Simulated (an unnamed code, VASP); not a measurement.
**Two plane-wave programs on Sr3Re**

```
Sr Re
1.0
     5.06169    0.00000    0.00000
     0.00000    5.06169    0.00000
     0.00000    0.00000    5.06169
Sr Re
3 1
Direct
  0.00000 0.50000 0.50000
  0.50000 0.00000 0.50000
  0.50000 0.50000 0.00000
  0.00000 0.00000 0.00000
```

Alike in both runs: functional PBE; k mesh 10 × 10 × 10; occupations gaussian, width 0.1 eV; no spin polarisation.

The unnamed code relaxed the structure, and its values are those at the end. VASP's run is a single point on that final structure, the one shown.

```csv
,VASP,unnamed code
version,VASP 6.6.1,unnamed code
potentials or method,"VASP PAW PBE potentials, release 64 (Sr_sv, Re)","scalar-relativistic, plane waves, PAW"
plane-wave cutoff (eV),520,420
valence electrons in the cell,37,45
```

|  | VASP | unnamed code | unnamed code less VASP |
| --- | --- | --- | --- |
| gap on the k mesh at the Fermi level (eV) | none | none | - |
| pressure (GPa) | 0.1 | 0.0 | -0.05 |

A gap of «none» marks a metal or a gap that the smearing closes. VASP's potentials hold 37 valence electrons a cell and the unnamed code's 45, so a difference there can come from the potentials and not from the codes.

Spin-orbit coupling is off throughout.

Time and hardware:

- unnamed code: 33 s of wall time on 1 thread of an Arm Neoverse V2, started by `dft run input.yaml --threads 1 --pin off --max-ram 2560MiB --backend cpu --events-out ev --progress --plain --runs-dir out`.

Each run was timed once on a host shared with other jobs, which can slow it. The unnamed code's time covers its whole relaxation, of 3 steps. The unnamed code was a development build.
